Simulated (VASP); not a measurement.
# ScAlN2 (Pmmm) in VASP: single point with PBE

Aim: the single point of ScAlN2 with PBE.

Program: VASP 6.6.1. These are calculated values, not measurements. Logs are shortened: lines on timing, memory, paths and dates and some standing lists are left out, and cuts for length are marked.

## Step 1: The cell of the first run

Symmetry: Pmmm, No. 47, orthorhombic system. The conventional cell has a = 2.977 Å, b = 3.241 Å, c = 5.362 Å, α = 90.00°, β = 90.00°, γ = 90.00°. Within 2.8 Å of Sc (site symmetry mmm) lie 4 N at 2.15 Å. Within 2.6 Å of Al (site symmetry mmm) lie 4 N at 1.96 Å. Within 2.6 Å of N (site symmetry mm2) lie 2 Al at 1.96 Å and 2 Sc at 2.15 Å and 1 N at 2.54 Å.

## Step 2: Single point, PBE

File INCAR:

```
SYSTEM = ScAlN2
PREC = Accurate
ENCUT = 600
EDIFF = 1E-6
ISMEAR = 0
SIGMA = 0.1
LREAL = .False.
LASPH = .True.
NELM = 120
ALGO = Normal
ISIF = 2
LWAVE = .False.
LCHARG = .True.
GGA = PE
LELF = .True.
LVHAR = .True.
NBANDS = 20
GGA_COMPAT = .False.
```

File KPOINTS:

```
regular mesh
0
Gamma
  16 14 10
  0 0 0
```

File POSCAR:

```
ScAlN2
1.0
    2.9771910327      0.0000000000      0.0000000000
    0.0000000000      3.2413033463      0.0000000000
    0.0000000000      0.0000000000      5.3621140586
Sc Al N
1 1 2
Direct
    0.0000000000      0.0000000000      0.0000000000
    0.5000000000      0.5000000000      0.5000000000
    0.0000000000      0.5000000000      0.2629876092
    0.0000000000      0.5000000000      0.7370123908
```

Potentials or basis: VASP PAW PBE potentials, release 64 (Sc_sv, Al, N).

The run is started by

```sh
cat potpaw_PBE.64/Sc_sv/POTCAR potpaw_PBE.64/Al/POTCAR potpaw_PBE.64/N/POTCAR > POTCAR
mpirun -np 1 vasp_std > vasp.out
```

OUTCAR:

```text
SYSTEM = ScAlN2
   PREC = Accurate
   ENCUT = 600
   EDIFF = 1E-6
   ISMEAR = 0
   LREAL = .False.
   LASPH = .True.
   NELM = 120
   ISIF = 2
   GGA = PE

 ion  position               nearest neighbor table
   1  0.000  0.000  0.000-   3 2.15   4 2.15   3 2.15   4 2.15
   2  0.500  0.500  0.500-   3 1.96   4 1.96   3 1.96   4 1.96
   3  0.000  0.500  0.263-   2 1.96   2 1.96   1 2.15   1 2.15
   4  0.000  0.500  0.737-   2 1.96   2 1.96   1 2.15   1 2.15

  LATTYP: Found a simple orthorhombic cell.
 ALAT       =     2.9771910327
 B/A-ratio  =     1.0887119136
 C/A-ratio  =     1.8010648291

  Lattice vectors:

 A1 = (   2.9771910327,   0.0000000000,   0.0000000000)
 A2 = (   0.0000000000,   3.2413033463,   0.0000000000)
 A3 = (   0.0000000000,   0.0000000000,   5.3621140586)

Analysis of symmetry for initial positions (statically):
=====================================================================
 Subroutine PRICEL returns:
 Original cell was already a primitive cell.

 Routine SETGRP: Setting up the symmetry group for a
 simple orthorhombic supercell.

 Subroutine GETGRP returns: Found  8 space group operations
 (whereof  8 operations were pure point group operations)
 out of a pool of  8 trial point group operations.

The static configuration has the point symmetry D_2h.

Analysis of symmetry for dynamics (positions and initial velocities):
=====================================================================
 Subroutine PRICEL returns:
 Original cell was already a primitive cell.

 Routine SETGRP: Setting up the symmetry group for a
 simple orthorhombic supercell.

 Subroutine GETGRP returns: Found  8 space group operations
 (whereof  8 operations were pure point group operations)
 out of a pool of  8 trial point group operations.

The dynamic configuration has the point symmetry D_2h.

 Subroutine INISYM returns: Found  8 space group operations
 (whereof  8 operations are pure point group operations),
 and found     1 'primitive' translations

----------------------------------------------------------------------------------------

                                     Primitive cell

  volume of cell :      51.7443

  direct lattice vectors                    reciprocal lattice vectors
     2.977191033  0.000000000  0.000000000     0.335887079  0.000000000  0.000000000
     0.000000000  3.241303346  0.000000000     0.000000000  0.308517869  0.000000000
     0.000000000  0.000000000  5.362114059     0.000000000  0.000000000  0.186493609

  length of vectors
     2.977191033  3.241303346  5.362114059     0.335887079  0.308517869  0.186493609

  position of ions in fractional coordinates (direct lattice)
     0.000000000  0.000000000  0.000000000
     0.500000000  0.500000000  0.500000000
     0.000000000  0.500000000  0.262987609
     0.000000000  0.500000000  0.737012391

  ion indices of the primitive-cell ions
   primitive index   ion index
                 1           1
                 2           2
                 3           3
                 4           4

----------------------------------------------------------------------------------------

 KPOINTS: regular mesh

Automatic generation of k-mesh.
 Grid dimensions read from file:
 generate k-points for:   16   14   10

 Generating k-lattice:

  Cartesian coordinates                     Fractional coordinates (reciprocal lattice)
     0.020992942  0.000000000  0.000000000     0.062500000  0.000000000  0.000000000
     0.000000000  0.022036991  0.000000000     0.000000000  0.071428571  0.000000000
     0.000000000  0.000000000  0.018649361     0.000000000  0.000000000  0.100000000

  Length of vectors
     0.020992942  0.022036991  0.018649361

  Shift w.r.t. Gamma in fractional coordinates (k-lattice)
     0.000000000  0.000000000  0.000000000

 Subroutine IBZKPT returns following result:
 ===========================================

 Found    432 irreducible k-points:

 Following reciprocal coordinates:
            Coordinates               Weight
  0.000000  0.000000  0.000000      1.000000
  0.062500  0.000000  0.000000      2.000000
  0.125000  0.000000  0.000000      2.000000
  0.187500  0.000000  0.000000      2.000000
  0.250000  0.000000  0.000000      2.000000
  0.312500  0.000000  0.000000      2.000000
[... 16 lines left out ...]
  0.250000  0.142857  0.000000      4.000000
  0.312500  0.142857  0.000000      4.000000
 [... further k-points ...]
   k-points           NKPTS =    432   k-points in BZ     NKDIM =    432   number of bands    NBANDS=     20
   number of dos      NEDOS =    301   number of ions     NIONS =      4
   total plane-waves  NPLWV =  32256
   dimension x,y,z NGX =    24 NGY =   28 NGZ =   48
   dimension x,y,z NGXF=    48 NGYF=   56 NGZF=   96
   ions per type =               1   1   2
   NGX,Y,Z   is equivalent  to a cutoff of  13.40, 14.36, 14.88 a.u.
   NGXF,Y,Z  is equivalent  to a cutoff of  26.80, 28.72, 29.76 a.u.
 SYSTEM =  ScAlN2
   PREC   = accura    normal or accurate (medium, high low for compatibility)
   ISTART =      0    job   : 0-new  1-cont  2-samecut
   ICHARG =      2    charge: 1-file 2-atom 10-const
   ISPIN  =      1    spin polarized calculation?
   LNONCOLLINEAR =      F non collinear calculations
   LSORBIT =      F    spin-orbit coupling
   LASPH  =      T    aspherical Exc in radial PAW
   ENCUT  =  600.0 eV  44.10 Ry    6.64 a.u.   5.95  6.47 10.71*2*pi/ulx,y,z
   NELM   =    120;   NELMIN=  2; NELMDL= -5     # of ELM steps
   EDIFF  = 0.1E-05   stopping-criterion for ELM
   LREAL  =      F    real-space projection
   EDIFFG = 0.1E-04   stopping-criterion for IOM
   NSW    =      0    number of steps for IOM
   IBRION =     -1    ionic relax: 0-MD 1-quasi-New 2-CG
   NFREE  =      0    steps in history (QN), initial steepest desc. (CG)
   ISIF   =      2    stress and relaxation
   ISYM   =      2    0-nonsym 1-usesym 2-fastsym
   POTIM  = 0.5000    time-step for ionic-motion
   TEBEG  =    0.0;   TEEND  =   0.0 temperature during run
   PSTRESS=    0.0 pullay stress
   NELECT =      24.0000    total number of electrons
   NUPDOWN=      -1.0000    fix difference up-down
   EMIN   =  10.00;   EMAX   =-10.00  energy-range for DOS
   EFERMI =   0.00;   METHOD = LEGACY
   ISMEAR =     0;   SIGMA  =   0.10  broadening in eV -4-tet -1-fermi 0-gaus
   EFERMI_NEDOS =   21; number of points for ismear=-14 and -15
   IALGO  =     38    algorithm
   IMIX   =      4    mixing-type and parameters
     AMIX     =   0.40;   BMIX     =  1.00
     AMIX_MAG =   1.60;   BMIX_MAG =  1.00
  volume/ion in A,a.u.               =      12.94        87.30
  Fermi-wavevector in a.u.,A,eV,Ry     =   1.267237  2.394730 21.849447  1.605889
  Thomas-Fermi vector in A             =   2.400395
   LORBIT       =      0    0 simple, 1 ext, 2 COOP (PROOUT), +10 PAW based schemes
   GGA     = PE    functional components
   LHFCALC =     F    Hartree Fock is set to
   AEXX    =    0.0000 exact exchange contribution
   IVDW    =     0    specifies the selected vdW correction
   LEPSILON=     F    determine dielectric tensor
   LRPA    =     F    only Hartree local field effects (RPA)
 non-spin polarized calculation
 Gauss-broadening in eV      SIGMA  =   0.10
  energy-cutoff  :      600.00
  volume of cell :       51.74
 maximum number of plane-waves:      1756
 NGX is ok and might be reduce to    24
   NGX = 11   NGY = 13   NGZ = 21

 number of electron      24.0000001 magnetization

 Free energy of the ion-electron system (eV)
  ---------------------------------------------------
  ext. energy  EPLUGINS =         0.00000000
  ---------------------------------------------------
  free energy    TOTEN  =       -29.34316160 eV

  energy without entropy =      -29.33620051  energy(sigma->0) =      -29.33968106

 E-fermi :   5.2085     XC(G=0): -10.5635

 val. band max:        5.2061690969   @ k =   0.0000   0.5000   0.3000
 cond. band min:       5.2089491592   @ k =   0.0625   0.3571   0.4000
 fundamental gap:      0.0027800623
 Fermi energy:         5.2085323063

 k-point     1 :       0.0000    0.0000    0.0000
  band No.  band energies     occupation
      1     -43.5921      2.00000
      2     -22.3354      2.00000
      3     -22.1939      2.00000
      4     -21.9413      2.00000
      5      -9.7617      2.00000
      6      -7.4876      2.00000
[... 12 lines left out ...]
     19      12.2067      0.00000
     20      14.7170      0.00000

 k-point     2 :       0.0625    0.0000    0.0000
  band No.  band energies     occupation
      1     -43.5897      2.00000
      2     -22.3549      2.00000
      3     -22.1914      2.00000
      4     -21.9394      2.00000
      5      -9.7259      2.00000
      6      -7.4630      2.00000
[... 12 lines left out ...]
     19      12.2142      0.00000
     20      14.4900      0.00000

 k-point     3 :       0.1250    0.0000    0.0000
  band No.  band energies     occupation
      1     -43.5830      2.00000
      2     -22.4102      2.00000
      3     -22.1844      2.00000
      4     -21.9340      2.00000
      5      -9.6215      2.00000
      6      -7.3915      2.00000
[... 12 lines left out ...]
     19      12.2356      0.00000
     20      13.9233      0.00000

 k-point     4 :       0.1875    0.0000    0.0000
  band No.  band energies     occupation
      1     -43.5730      2.00000
      2     -22.4922      2.00000
      3     -22.1738      2.00000
      4     -21.9259      2.00000
      5      -9.4573      2.00000
      6      -7.2794      2.00000
[... 429 lines left out ...]
 k-point    23 :       0.2500    0.1429    0.0000
  band No.  band energies     occupation
      1     -43.5561      2.00000
      2     -22.5825      2.00000
      3     -22.1473      2.00000
      4     -21.9824      2.00000
      5      -9.1022      2.00000
      6      -7.1959      2.00000
[... 12 lines left out ...]
     19      12.9308      0.00000
     20      14.1558      0.00000

 k-point    24 :       0.3125    0.1429    0.0000
  band No.  band energies     occupation
      1     -43.5443      2.00000
      2     -22.6762      2.00000
      3     -22.1350      2.00000
      4     -21.9719      2.00000
      5      -8.8791      2.00000
      6      -7.0470      2.00000
[... 12 lines left out ...]
     19      12.3749      0.00000
     20      14.1037      0.00000

 [... further k-points ...]

------------------------ aborting loop because EDIFF is reached ----------------------------------------

  FORCE on cell =-STRESS in cart. coord.  units (eV):
  Direction    XX          YY          ZZ          XY          YZ          ZX
  --------------------------------------------------------------------------------------
  -------------------------------------------------------------------------------------
  Total       -0.0544145      0.2040675      0.0922614      0.0000000      0.0000000      0.0000000
  in kB       -1.6848570      6.3186157      2.8567246      0.0000000      0.0000000      0.0000000
  external PRESSURE =       2.4968278 kB  Pullay stress =       0.0000000 kB

 VOLUME and BASIS-vectors are now :
 -----------------------------------------------------------------------------
  energy-cutoff  :      600.00
  volume of cell :       51.74
      direct lattice vectors                 reciprocal lattice vectors
     2.977191033  0.000000000  0.000000000     0.335887079  0.000000000  0.000000000
     0.000000000  3.241303346  0.000000000     0.000000000  0.308517869  0.000000000
     0.000000000  0.000000000  5.362114059     0.000000000  0.000000000  0.186493609

 POSITION                                       TOTAL-FORCE (eV/Angst)
 -----------------------------------------------------------------------------------
      0.00000      0.00000      0.00000         0.000000      0.000000      0.000000
      1.48860      1.62065      2.68106         0.000000      0.000000      0.000000
      0.00000      1.62065      1.41017         0.000000      0.000000      0.074243
      0.00000      1.62065      3.95194         0.000000     -0.000000     -0.074243
 -----------------------------------------------------------------------------------
    total drift:                                0.000000      0.000000      0.000000

  FREE ENERGIE OF THE ION-ELECTRON SYSTEM (eV)
  ---------------------------------------------------
  free  energy   TOTEN  =       -29.3431616046 eV

  energy  without entropy=      -29.3362005142  energy(sigma->0) =      -29.33968106
```

Wall time 9.1 min (1 thread of Oxide Virtual Turin-like, shared host); peak memory 0.58 GiB.

Results:

```yaml
Free_energy: -29.3432 eV
Pressure: 0.2 GPa
Largest_force: 0.074 eV/Å
Band_gap_on_the_k_mesh: zero (bands 12 and 13 overlap by 1.38 eV)
```

Forces in eV/Å, atoms in the order of the input:
```
Sc   0.000  0.000  0.000
Al   0.000  0.000  0.000
N    0.000  0.000  0.074
N    0.000  0.000 -0.074
```
